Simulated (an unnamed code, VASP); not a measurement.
# AgCl: VASP beside the unnamed code

```
Ag Cl
1.0
     0.00000    3.02967    3.02967
     3.02967    0.00000    3.02967
     3.02967    3.02967    0.00000
Ag Cl
1 1
Direct
  0.00000 0.00000 0.00000
  0.25000 0.25000 0.25000
```

Change from the starting cell: species swapped into the GaP type (F-43m, No. 216).

Alike in both runs: functional PBE; k mesh 8 × 8 × 8; occupations gaussian, width 0.02 eV; no spin polarisation.

The unnamed code relaxed the structure, and its values are those at the end. VASP's run is a single point on that final structure, the one shown.

|  | VASP | unnamed code |
| --- | --- | --- |
| version | VASP 6.6.1 | unnamed code |
| potentials or method | VASP PAW PBE potentials, release 64 (Ag, Cl) | scalar-relativistic, plane waves, PAW |
| plane-wave cutoff (eV) | 520 | 420 |
| valence electrons in the cell | 18 | 26 |

VASP gave:

| Quantity | Value |
| --- | --- |
| gap on the k mesh at the Fermi level (eV) | 1.29 |
| least direct gap on the mesh (eV) | 1.29 |
| pressure (GPa) | -0.1 |

Question: What did the unnamed code give for the same quantities?

Answer: gap on the k mesh at the Fermi level (eV): 1.29; least direct gap on the mesh (eV): 1.29; pressure (GPa): 0.0.

With one functional, cell and mesh, what is left measures potentials, basis and numerics. VASP's potentials hold 18 valence electrons a cell and the unnamed code's 26, so a difference there can come from the potentials and not from the codes.

Cost of the runs:

|  | VASP | unnamed code |
| --- | --- | --- |
| wall time | not given | 11 s |
| run on | 1 core | 1 thread |
| processor | Intel Xeon Platinum 8488C (Sapphire Rapids) | Arm Neoverse V2 |
| launch command | `mpirun -np 1 vasp_std > vasp.out` | `dft run input.yaml --threads 1 --pin off --max-ram 2048MiB --backend cpu --events-out ev --progress --plain --runs-dir out` |

Each run was timed once on a host shared with other jobs, which can slow it. The unnamed code's time covers its whole relaxation, of 5 steps. The unnamed code was a development build. These times show the scale of the cost.
